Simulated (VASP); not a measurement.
Input of a VASP 6.6.1 run:

File INCAR:

```
SYSTEM = Li2S
PREC = Accurate
ENCUT = 750
EDIFF = 1E-6
ISMEAR = 0
SIGMA = 0.01
LREAL = .False.
LASPH = .True.
NELM = 120
ALGO = Normal
ISIF = 2
LWAVE = .False.
LCHARG = .False.
GGA = PE
NBANDS = 13
GGA_COMPAT = .False.
```

KPOINTS

```
regular mesh
0
Gamma
  8 8 8
  0 0 0
```

POSCAR

```
Li2S
1.0
    0.0000000000      2.8452943747      2.8452943747
    2.8452943747      0.0000000000      2.8452943747
    2.8452943747      2.8452943747      0.0000000000
Li S
2 1
Direct
    0.2500000000      0.2500000000      0.2500000000
    0.7500000000      0.7500000000      0.7500000000
    0.0000000000      0.0000000000      0.0000000000
```

Potentials or basis: VASP PAW PBE potentials, release 64 (Li_sv, S).

Run with:

```console
$ cat potpaw_PBE.64/Li_sv/POTCAR potpaw_PBE.64/S/POTCAR > POTCAR
$ mpirun -np 1 vasp_std > vasp.out
```

(1) Estimate the pressure.

(2) Estimate the band gap on the k mesh.

Results:

(1) 0.2 GPa.

(2) 3.39 eV, indirect (least direct gap 4.29 eV).

Timing: the PBE single point behind this (3 atoms in its input) needed 48 s (wall time) on one MPI rank of Intel Xeon 8259CL. The host was shared with other jobs, which can slow a run.
